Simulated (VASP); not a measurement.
Wanted: the native input for a VASP 6.6.1 run.

| Quantity | Value |
| --- | --- |
| Task | single point |
| Functional | PBE |
| Potentials or basis | VASP PAW PBE potentials, release 64 (Hg_sv_GW, Pd_sv_GW, Br, Cl) |
| Cutoff | 630 eV |
| k mesh | 6 × 6 × 4 |
| Occupations | gaussian, width 0.1 eV |
| Spin | no spin polarisation |
| Dipole correction | no |
| Further INCAR settings | ALGO = Normal; EDIFF = 1e-06; NBANDS = 66 |

The structure of Hg3PdBr3Cl2 lies in POSCAR:

```
Hg3PdBr3Cl2
1.0
    5.4155714827      0.0000000000      0.0000000000
    0.0000000000      5.4155714827      0.0000000000
    0.0000000000      0.0000000000     10.4221629877
Hg Pd Br Cl
3 1 3 2
Direct
    0.0000000000      0.5000000000      0.0000000000
    0.5000000000      0.0000000000      0.0000000000
    0.5000000000      0.5000000000      0.5000000000
    0.0000000000      0.0000000000      0.0000000000
    0.0000000000      0.0000000000      0.2378307950
    0.0000000000      0.0000000000      0.7621692050
    0.0000000000      0.0000000000      0.5000000000
    0.5000000000      0.5000000000      0.7198655482
    0.5000000000      0.5000000000      0.2801344518
```

The input as run:

INCAR

```
SYSTEM = Hg3PdBr3Cl2
ALGO = Normal
EDIFF = 1E-6
ENCUT = 630
GGA = PE
GGA_COMPAT = .False.
ISIF = 2
ISMEAR = 0
LASPH = .True.
LCHARG = .False.
LREAL = .False.
LWAVE = .False.
NBANDS = 66
NELM = 120
PREC = Accurate
SIGMA = 0.1
```

KPOINTS

```
k-points
0
Gamma
  6 6 4
  0 0 0
```

Potentials or basis: VASP PAW PBE potentials, release 64 (Hg_sv_GW, Pd_sv_GW, Br, Cl).

The run is started by

```bash
$ cat potpaw_PBE.64/Hg_sv_GW/POTCAR potpaw_PBE.64/Pd_sv_GW/POTCAR potpaw_PBE.64/Br/POTCAR potpaw_PBE.64/Cl/POTCAR > POTCAR
$ mpirun -np 1 vasp_std > vasp.out
```

Results of the run:

```yaml
Pressure: -0.1 GPa
Largest_force: 0.029 eV/Å
Band_gap_on_the_k_mesh: zero (an odd number of electrons rules out a gap without spin polarisation)
```

Caveat: spin-orbit coupling is left out, which moves the levels of the heavy elements; an odd number of electrons without spin polarisation forces a metal; a magnetic or distorted state may lie lower.

It took 25 min on 1 thread of Intel(R) Xeon(R) Platinum 8259CL CPU @ 2.50GHz (Skylake/Cascade Lake) (shared host), peak memory 1.1 GiB.
